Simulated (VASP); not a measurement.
Set up this calculation in VASP 6.6.1, as the native input.

* Task: single point
* Functional: r2SCAN
* Potentials or basis: VASP PAW PBE potentials, release 64 (Se, C)
* Cutoff: 520 eV
* k mesh: 6 × 6 × 3
* Occupations: fermi-dirac, width 0.05 eV
* Spin: no spin polarisation
* Dipole correction: no
* Further INCAR settings: ALGO = Normal; EDIFF = 1e-07; NBANDS = 25

CSe2:

```
Se C
1.0
     2.75740   -2.55759    0.00000
     2.75740    2.55759    0.00000
     0.00000    0.00000    8.29962
Se C
4 2
Direct
  0.24566 0.75434 0.86421
  0.75434 0.24566 0.13579
  0.25434 0.74566 0.36421
  0.74566 0.25434 0.63579
  0.00000 0.00000 0.00000
  0.50000 0.50000 0.50000
```

One way to write it, as run:

POSCAR

```
CSe2
1.0
    2.7574025709     -2.5575865584      0.0000000000
    2.7574025709      2.5575865584      0.0000000000
    0.0000000000      0.0000000000      8.2996221878
Se C
4 2
Direct
    0.2456647436      0.7543352564      0.8642058188
    0.7543352564      0.2456647436      0.1357941812
    0.2543352564      0.7456647436      0.3642058188
    0.7456647436      0.2543352564      0.6357941812
    0.0000000000      0.0000000000      0.0000000000
    0.5000000000      0.5000000000      0.5000000000
```

INCAR.step1

```
PREC = Accurate
ENCUT = 520
ISMEAR = -1
SIGMA = 0.05
LREAL = F
LASPH = T
NELM = 60
NBANDS = 25
GGA = PE
ALGO = Normal
EDIFF = 1E-4
LWAVE = T
LCHARG = F
```

INCAR.step2

```
PREC = Accurate
ENCUT = 520
EDIFF = 1E-7
ISMEAR = -1
SIGMA = 0.05
LREAL = F
LASPH = T
NELM = 60
ALGO = Normal
ISIF = 2
LWAVE = F
LCHARG = F
METAGGA = R2SCAN
LMIXTAU = T
NBANDS = 25
ISTART = 1
```

KPOINTS

```
Automatic mesh
0
Gamma
  6 6 3
```

Potentials or basis: VASP PAW PBE potentials, release 64 (Se, C).

Launch:

```sh
$ cat potpaw_PBE.64/Se/POTCAR potpaw_PBE.64/C/POTCAR > POTCAR
$ cp INCAR.step1 INCAR
$ mpirun -np 1 vasp_std > vasp.out
$ cp INCAR.step2 INCAR
$ mpirun -np 1 vasp_std > vasp.out
```

Results of the run:

| Quantity | Value |
| --- | --- |
| Pressure | 10.4 GPa |
| Largest force | 0.139 eV/Å |
| Band gap on the k mesh | 0.57 eV (least direct gap 0.99 eV) |

Caveat: the cell stands under pressure; semilocal functionals underestimate gaps, and a narrow one can read as zero; the PAW data sets were made with another functional, which shifts forces and pressure a little.

Run time: 2.3 min on 1 thread of Intel(R) Xeon(R) 6975P-C (Granite Rapids), with other jobs on the host, peak memory 0.26 GiB.
